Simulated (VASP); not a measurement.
# PbO in VASP: relaxation of the atoms with PBEsol

Aim: the relaxation of the atoms of PbO with PBEsol.

Everything below comes from runs of VASP 6.6.1. Logs are shortened: lines on timing, memory, paths and dates and some standing lists are left out, and cuts for length are marked.

### Step 1. The cell of the first run

The cell holds a slab with vacuum, 12 atoms: a = 3.988 Å, b = 3.988 Å, c = 27.522 Å, α = 90.00°, β = 90.00°, γ = 90.00°.

### Step 2. Relaxation of the atoms, PBEsol

INCAR reads:

```
SYSTEM = PbO
ALGO = Normal
DIPOL = 0.5 0.5 0.500
EDIFF = 1E-7
EDIFFG = -0.02
ENCUT = 520
GGA = PS
IBRION = 2
IDIPOL = 3
ISIF = 2
ISMEAR = 0
KPAR = 4
LASPH = .True.
LCHARG = .False.
LDIPOL = .True.
LREAL = .False.
LWAVE = .False.
NELM = 100
NSW = 80
PREC = Accurate
SIGMA = 0.05
```

KPOINTS reads:

```
k-points
0
Gamma
  7 7 1
  0 0 0
```

POSCAR reads:

```
PbO
1.0
    3.9878519637      0.0000000000      0.0000000000
    0.0000000000      3.9878519637      0.0000000000
    0.0000000000      0.0000000000     27.5221297531
Pb O
6 6
Direct
    0.5000000000      0.0000000000      0.2725079806
    0.0000000000      0.5000000000      0.3585712334
    0.5000000000      0.0000000000      0.4569683736
    0.0000000000      0.5000000000      0.5430316264
    0.5000000000      0.0000000000      0.6414287666
    0.0000000000      0.5000000000      0.7274920194
    0.0000000000      0.0000000000      0.3155396070
    0.5000000000      0.5000000000      0.3155396070
    0.0000000000      0.0000000000      0.5000000000
    0.5000000000      0.5000000000      0.5000000000
    0.0000000000      0.0000000000      0.6844603930
    0.5000000000      0.5000000000      0.6844603930
```

Potentials or basis: VASP PAW PBE potentials, release 64 (Pb_d, O).

Command:

```sh
$ cat potpaw_PBE.64/Pb_d/POTCAR potpaw_PBE.64/O/POTCAR > POTCAR
$ mpirun -np 4 vasp_std > vasp.out
```

OUTCAR:

```text
SYSTEM = PbO
   EDIFF = 1E-7
   EDIFFG = -0.02
   ENCUT = 520
   GGA = PS
   IBRION = 2
   ISIF = 2
   ISMEAR = 0
   LASPH = .True.
   LREAL = .False.
   NELM = 100
   NSW = 80
   PREC = Accurate

 ion  position               nearest neighbor table
   1  0.500  0.000  0.273-   7 2.32   8 2.32   8 2.32   7 2.32   2 3.68   2 3.68   2 3.68   2 3.68

   2  0.000  0.500  0.359-   7 2.32   8 2.32   7 2.32   8 2.32   1 3.68   1 3.68   1 3.68   1 3.68
                             3 3.91   3 3.91   3 3.91   3 3.91
   3  0.500  0.000  0.457-   9 2.32  10 2.32  10 2.32   9 2.32   4 3.68   4 3.68   4 3.68   4 3.68
                             2 3.91   2 3.91   2 3.91   2 3.91
   4  0.000  0.500  0.543-   9 2.32  10 2.32   9 2.32  10 2.32   3 3.68   3 3.68   3 3.68   3 3.68
                             5 3.91   5 3.91   5 3.91   5 3.91
   5  0.500  0.000  0.641-  11 2.32  12 2.32  12 2.32  11 2.32   6 3.68   6 3.68   6 3.68   6 3.68
                             4 3.91   4 3.91   4 3.91   4 3.91
   6  0.000  0.500  0.727-  11 2.32  12 2.32  11 2.32  12 2.32   5 3.68   5 3.68   5 3.68   5 3.68

   7  0.000  0.000  0.316-   1 2.32   2 2.32   2 2.32   1 2.32
   8  0.500  0.500  0.316-   1 2.32   2 2.32   1 2.32   2 2.32
   9  0.000  0.000  0.500-   3 2.32   4 2.32   4 2.32   3 2.32
  10  0.500  0.500  0.500-   3 2.32   4 2.32   3 2.32   4 2.32
  11  0.000  0.000  0.684-   5 2.32   6 2.32   6 2.32   5 2.32
  12  0.500  0.500  0.684-   5 2.32   6 2.32   5 2.32   6 2.32

  LATTYP: Found a simple tetragonal cell.
 ALAT       =     3.9878519637
 C/A-ratio  =     6.9014923331

  Lattice vectors:

 A1 = (   3.9878519637,   0.0000000000,   0.0000000000)
 A2 = (   0.0000000000,   3.9878519637,   0.0000000000)
 A3 = (   0.0000000000,   0.0000000000,  27.5221297531)

Analysis of symmetry for initial positions (statically):
=====================================================================
 Subroutine PRICEL returns:
 Original cell was already a primitive cell.

 Routine SETGRP: Setting up the symmetry group for a
 simple tetragonal supercell.

 Subroutine GETGRP returns: Found 16 space group operations
 (whereof  8 operations were pure point group operations)
 out of a pool of 16 trial point group operations.

The static configuration has the point symmetry D_2d.
 The point group associated with its full space group is D_4h.

Analysis of symmetry for dynamics (positions and initial velocities):
=====================================================================
 Subroutine PRICEL returns:
 Original cell was already a primitive cell.

 Routine SETGRP: Setting up the symmetry group for a
 simple tetragonal supercell.

 Subroutine GETGRP returns: Found 16 space group operations
 (whereof  8 operations were pure point group operations)
 out of a pool of 16 trial point group operations.

The dynamic configuration has the point symmetry D_2d.
 The point group associated with its full space group is D_4h.

 Subroutine INISYM returns: Found 16 space group operations
 (whereof  8 operations are pure point group operations),
 and found     1 'primitive' translations

----------------------------------------------------------------------------------------

                                     Primitive cell

  volume of cell :     437.6834

  direct lattice vectors                    reciprocal lattice vectors
     3.987851964  0.000000000  0.000000000     0.250761565  0.000000000  0.000000000
     0.000000000  3.987851964  0.000000000     0.000000000  0.250761565  0.000000000
     0.000000000  0.000000000 27.522129753     0.000000000  0.000000000  0.036334397

  length of vectors
[... 126 lines left out ...]

--------------------------------------- Ionic step        1  -------------------------------------------

 number of electron     120.0000003 magnetization

 Free energy of the ion-electron system (eV)
  ---------------------------------------------------
  ext. energy  EPLUGINS =         0.00000000
  ---------------------------------------------------
  free energy    TOTEN  =       -68.47438370 eV

  energy without entropy =      -68.47438370  energy(sigma->0) =      -68.47438370

------------------------ aborting loop because EDIFF is reached ----------------------------------------

  FORCE on cell =-STRESS in cart. coord.  units (eV):
  Direction    XX          YY          ZZ          XY          YZ          ZX
  --------------------------------------------------------------------------------------
  -------------------------------------------------------------------------------------
  Total       -0.0043844     -0.0043844      0.2617569      0.0000000     -0.0000000     -0.0000000
  in kB       -0.0160493     -0.0160493      0.9581835      0.0000000     -0.0000000     -0.0000000
  external PRESSURE =       0.3086950 kB  Pullay stress =       0.0000000 kB

 VOLUME and BASIS-vectors are now :
 -----------------------------------------------------------------------------
  energy-cutoff  :      520.00
  volume of cell :      437.68
      direct lattice vectors                 reciprocal lattice vectors
     3.987851964  0.000000000  0.000000000     0.250761565  0.000000000  0.000000000
     0.000000000  3.987851964  0.000000000     0.000000000  0.250761565  0.000000000
     0.000000000  0.000000000 27.522129753     0.000000000  0.000000000  0.036334397

 POSITION                                       TOTAL-FORCE (eV/Angst)
 -----------------------------------------------------------------------------------
      1.99393      0.00000      7.50000         0.000000      0.000000     -0.069700
      0.00000      1.99393      9.86864         0.000000      0.000000      0.082714
      1.99393      0.00000     12.57674        -0.000000      0.000000     -0.043953
      0.00000      1.99393     14.94539         0.000000      0.000000      0.043953
      1.99393      0.00000     17.65349         0.000000      0.000000     -0.082714
      0.00000      1.99393     20.02213        -0.000000     -0.000000      0.069700
      0.00000      0.00000      8.68432        -0.000000     -0.000000     -0.007925
      1.99393      1.99393      8.68432        -0.000000     -0.000000     -0.007925
      0.00000      0.00000     13.76106        -0.000000      0.000000     -0.000000
      1.99393      1.99393     13.76106         0.000000      0.000000     -0.000000
      0.00000      0.00000     18.83781         0.000000      0.000000      0.007925
      1.99393      1.99393     18.83781         0.000000      0.000000      0.007925
 -----------------------------------------------------------------------------------
    total drift:                                0.000000      0.000000      0.000000

  FREE ENERGIE OF THE ION-ELECTRON SYSTEM (eV)
  ---------------------------------------------------
  free  energy   TOTEN  =       -68.4743836960 eV

  energy  without entropy=      -68.4743836960  energy(sigma->0) =      -68.47438370

 dipolmoment           0.000000      0.000000      0.000000 electrons x Angstroem

--------------------------------------- Ionic step        2  -------------------------------------------

 number of electron     120.0000000 magnetization

 dipolmoment           0.000000      0.000000     -0.000000 electrons x Angstroem

 Free energy of the ion-electron system (eV)
  ---------------------------------------------------
  ext. energy  EPLUGINS =         0.00000000
  ---------------------------------------------------
  free energy    TOTEN  =       -68.47518482 eV

  energy without entropy =      -68.47518482  energy(sigma->0) =      -68.47518482

 E-fermi :   0.9793     XC(G=0):  -5.9419

 val. band max:        0.7245993530   @ k =   0.1429   0.0000   0.0000
 cond. band min:       2.5705344227   @ k =   0.4286   0.4286   0.0000
 fundamental gap:      1.8459350696
 Fermi energy:         0.9793384921

 k-point     1 :       0.0000    0.0000    0.0000
  band No.  band energies     occupation
      1     -17.4568      2.00000
      2     -17.4434      2.00000
      3     -17.4389      2.00000
      4     -16.9142      2.00000
      5     -16.9042      2.00000
      6     -16.9017      2.00000
[... 739 lines left out ...]
     71       6.2209      0.00000
     72       6.3858      0.00000

------------------------ aborting loop because EDIFF is reached ----------------------------------------

 vacuum level on the upper side and lower side of the slab       (xc-potential included)        -0.073        -0.073

  FORCE on cell =-STRESS in cart. coord.  units (eV):
  Direction    XX          YY          ZZ          XY          YZ          ZX
  --------------------------------------------------------------------------------------
  -------------------------------------------------------------------------------------
  Total       -0.2331608     -0.2331608     -0.0785971      0.0000000     -0.0000000      0.0000000
  in kB       -0.8535048     -0.8535048     -0.2877115      0.0000000     -0.0000000      0.0000000
  external PRESSURE =      -0.6649070 kB  Pullay stress =       0.0000000 kB

 VOLUME and BASIS-vectors are now :
 -----------------------------------------------------------------------------
  energy-cutoff  :      520.00
  volume of cell :      437.68
      direct lattice vectors                 reciprocal lattice vectors
     3.987851964  0.000000000  0.000000000     0.250761565  0.000000000  0.000000000
     0.000000000  3.987851964  0.000000000     0.000000000  0.250761565  0.000000000
     0.000000000  0.000000000 27.522129753     0.000000000  0.000000000  0.036334397

 POSITION                                       TOTAL-FORCE (eV/Angst)
 -----------------------------------------------------------------------------------
      1.99393      0.00000      7.49664         0.000000      0.000000     -0.019280
      0.00000      1.99393      9.87263        -0.000000      0.000000      0.014393
      1.99393      0.00000     12.57462        -0.000000      0.000000     -0.008585
      0.00000      1.99393     14.94751        -0.000000      0.000000      0.008585
      1.99393      0.00000     17.64950        -0.000000      0.000000     -0.014393
      3.98785      1.99393     20.02549        -0.000000      0.000000      0.019280
      3.98785      3.98785      8.68394         0.000000     -0.000000      0.000014
      1.99393      1.99393      8.68394        -0.000000      0.000000      0.000014
      3.98785      0.00000     13.76106        -0.000000      0.000000      0.000000
      1.99393      1.99393     13.76106         0.000000      0.000000      0.000000
      0.00000      0.00000     18.83819        -0.000000     -0.000000     -0.000014
      1.99393      1.99393     18.83819        -0.000000      0.000000     -0.000014
 -----------------------------------------------------------------------------------
    total drift:                                0.000000      0.000000     -0.000000

  FREE ENERGIE OF THE ION-ELECTRON SYSTEM (eV)
  ---------------------------------------------------
  free  energy   TOTEN  =       -68.4751848184 eV

  energy  without entropy=      -68.4751848184  energy(sigma->0) =      -68.47518482

 reached required accuracy - stopping structural energy minimisation

 vacuum level on the upper side and lower side of the slab         4.882         4.882
```

Run time: 6.1 min. Hardware: 4 MPI ranks of Intel Xeon Platinum 8259CL at 2.50GHz (Skylake/Cascade Lake), shared host; peak memory 0.62 GiB.

What came out:

| Item | Value |
| --- | --- |
| Free energy | -68.4752 eV |
| Energy gained by relaxing | 0.1 meV/atom |
| Ionic steps | 2 |
| Largest force after relaxing | 0.019 eV/Å |
| Band gap on the k mesh | 1.85 eV (least direct gap 2.00 eV) |

Forces in eV/Å, atoms in the order of the input:
```
Pb   0.000  0.000 -0.019
Pb   0.000  0.000  0.014
Pb   0.000  0.000 -0.009
Pb   0.000  0.000  0.009
Pb   0.000  0.000 -0.014
Pb   0.000  0.000  0.019
O    0.000  0.000  0.000
O    0.000  0.000  0.000
O    0.000  0.000  0.000
O    0.000  0.000  0.000
O    0.000  0.000  0.000
O    0.000  0.000  0.000
```

Step by step:
| step | energy change (eV) | largest force (eV/Å) | pressure (GPa) |
| --- | --- | --- | --- |
| 1 | 0.0000 | 0.0827 | 0.03 |
| 2 | -0.0008 | 0.0193 | -0.07 |

Final structure:
```
CELL_PARAMETERS angstrom
3.98785 0.00000 0.00000
0.00000 3.98785 0.00000
0.00000 0.00000 27.52213
ATOMIC_POSITIONS crystal
Pb 0.50000 0.00000 0.27239
Pb 0.00000 0.50000 0.35872
Pb 0.50000 0.00000 0.45689
Pb 0.00000 0.50000 0.54311
Pb 0.50000 0.00000 0.64128
Pb 0.00000 0.50000 0.72761
O 0.00000 0.00000 0.31553
O 0.50000 0.50000 0.31553
O 0.00000 0.00000 0.50000
O 0.50000 0.50000 0.50000
O 0.00000 0.00000 0.68447
O 0.50000 0.50000 0.68447
```

Levels at points of the mesh, in eV from the valence-band top:
| k point | band 56 | band 57 | band 58 | band 59 | band 60 | band 61 | band 62 | band 63 | band 64 | band 65 |
| --- | --- | --- | --- | --- | --- | --- | --- | --- | --- | --- |
| (0.00, 0.00, 0.00) | -1.54 | -1.54 | -0.67 | -0.32 | -0.01 | 1.98 | 2.08 | 2.20 | 2.30 | 4.17 |

Caveat: the PAW data sets were made with another functional, which shifts forces and pressure a little; spin-orbit coupling is left out, which moves the levels of the heavy elements.
